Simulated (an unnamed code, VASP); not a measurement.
# TaC in VASP and in the unnamed code

```xyz
2
Lattice="0.0000 2.1924 2.1924 2.1924 0.0000 2.1924 2.1924 2.1924 0.0000" Properties=species:S:1:pos:R:3 pbc="T T T"
Ta    0.0000    0.0000    0.0000
C     2.1924    2.1924    2.1924
```

Alike in both runs: task single point; functional LDA; k mesh 16 × 16 × 16; occupations fermi-dirac, width 0.15 eV; no spin polarisation.

|  | VASP | unnamed code |
| --- | --- | --- |
| version | VASP 6.6.1 | unnamed code |
| potentials or method | VASP PAW LDA potentials, release 64 (Ta_pv, C) | scalar-relativistic, plane waves, PAW |
| plane-wave cutoff (eV) | 600 | 420 |
| valence electrons in the cell | 15 | 17 |

The unnamed code gave:

| Property | Result |
| --- | --- |
| gap on the k mesh at the Fermi level (eV) | none |
| pressure (GPa) | 7.5 |

Estimate VASP's values.

gap on the k mesh at the Fermi level (eV): none; pressure (GPa): 9.4.

LDA's correlation is that of Perdew and Zunger in VASP and of Perdew and Wang (1992) in the unnamed code. A gap of «none» marks a metal or a gap that the smearing closes. VASP's potentials hold 15 valence electrons a cell and the unnamed code's 17, so a difference there can come from the potentials and not from the codes.

Neither program's run includes spin-orbit coupling.

Run times:

|  | VASP | unnamed code |
| --- | --- | --- |
| wall time | not given | 2.3 s |
| run on | 1 core | 1 thread |
| processor | Intel Xeon 8259CL | Intel Xeon Platinum 8488C (Sapphire Rapids) |
| launch command | `mpirun -np 1 vasp_std > vasp.out` | `dft run input.yaml --threads 1 --pin off --max-ram 3072MiB --backend cpu --events-out ev --progress --plain --runs-dir out` |

Each run was timed once on a host shared with other jobs, which can slow it. A time includes anything else that the run computed. The unnamed code was a development build.
